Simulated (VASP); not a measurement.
A run of VASP 6.6.1 is set up as follows.

File INCAR:

```
SYSTEM = SrMg6Cr
PREC     = Accurate       ! precision mode
ENCUT    = 520            ! plane-wave cutoff, eV
EDIFF    = 1E-6           ! SCF threshold, eV
ISMEAR   = -1             ! smearing method
SIGMA    = 0.05           ! smearing width, eV
LREAL    = .FALSE.        ! projectors in reciprocal space
LASPH    = .TRUE.         ! aspherical terms in the spheres
NELM     = 150            ! most SCF steps
ALGO     = Fast           ! electronic algorithm
ISIF     = 2              ! what is computed and relaxed
LWAVE    = .FALSE.        ! write WAVECAR
LCHARG   = .FALSE.        ! write CHGCAR
ISPIN    = 2              ! spin polarisation
MAGMOM   = 0 3 0 0 0 0 0 0 ! initial moments
LORBIT   = 11             ! projections on sites
LMAXMIX  = 4              ! l up to which the mixer works
GGA      = PE             ! functional
NBANDS   = 31             ! bands
```

Contents of KPOINTS:

```
regular mesh
0
G
  5 5 5
  0 0 0
```

POSCAR

```
SrMg6Cr
1.0
    5.2030810000      0.0000000000      0.0000000000
    0.0000000000      3.3412245000      5.8169345000
    0.0000000000     -3.3412245000      5.8169345000
Sr Cr Mg
1 1 6
Direct
    0.0000000000      0.8290620000      0.8290620000
    0.5000000000      0.6524330000      0.6524330000
    0.5000000000      0.1669280000      0.1669280000
    0.5000000000      0.6596790000      0.1906310000
    0.5000000000      0.1906310000      0.6596790000
    0.0000000000      0.3379250000      0.3379250000
    0.0000000000      0.8201270000      0.3432150000
    0.0000000000      0.3432150000      0.8201270000
```

Potentials or basis: VASP PAW PBE potentials, release 64 (Sr_sv, Cr_pv, Mg).

Command:

```console
$ cat potpaw_PBE.64/Sr_sv/POTCAR potpaw_PBE.64/Cr_pv/POTCAR potpaw_PBE.64/Mg/POTCAR > POTCAR
$ mpirun -np 1 vasp_std > vasp.out
```

(1) Estimate the largest force.

(2) Estimate the net moment.

## Answers

(1) 0.092 eV/Å.

(2) 4.47 μB per cell.

Cost: the PBE single point behind this (8 atoms in its input) needed 10 min of wall time on one MPI rank of Intel Xeon Platinum 8375C (Ice Lake). The host was shared, so the time is rough.
